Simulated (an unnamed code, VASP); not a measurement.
One calculation of B5Pt, two programs

```
B Pt
1.0
     5.14110    0.00000    0.00000
    -2.57055    4.45232    0.00000
     0.00000    0.00000    2.34667
B Pt
5 1
Direct
  0.66667 0.33333 0.50000
  0.37549 0.00000 0.00000
  0.62451 0.62451 0.00000
  0.00000 0.37549 0.00000
  0.33333 0.66667 0.50000
  0.00000 0.00000 0.50000
```

Change from the starting cell: species swapped into the Mg5Cu type (P-62m, No. 189).

Alike in both runs: functional PBE; k mesh 12 × 12 × 16; occupations gaussian, width 0.1 eV; no spin polarisation.

The unnamed code relaxed the structure, and its values are those at the end. VASP's run is a single point on that final structure, the one shown.

```csv
,VASP,unnamed code
version,VASP 6.6.1,unnamed code
potentials or method,"VASP PAW PBE potentials, release 64 (B, Pt_sv_GW)","scalar-relativistic, plane waves, PAW"
plane-wave cutoff (eV),570,420
valence electrons in the cell,33,33
```

```tsv
	VASP	unnamed code	unnamed code less VASP
gap on the k mesh at the Fermi level (eV)	none	none	-
pressure (GPa)	-0.5	0.0	+0.46
```

A gap of «none» marks a metal or a gap that the smearing closes. With one functional, cell and mesh, what is left measures potentials, basis and numerics.

Neither program's run includes spin-orbit coupling.

Cost of the runs:

- unnamed code: 73 s of wall time on 1 thread of an Arm Neoverse V2, started by `dft run input.yaml --threads 1 --pin off --max-ram 2560MiB --backend cpu --events-out ev --progress --plain --runs-dir out`.

Each time is that of a single run on a shared host, so it is rough. The unnamed code's time covers its whole relaxation, of 4 steps. The unnamed code was a development build. These times show the scale of the cost.
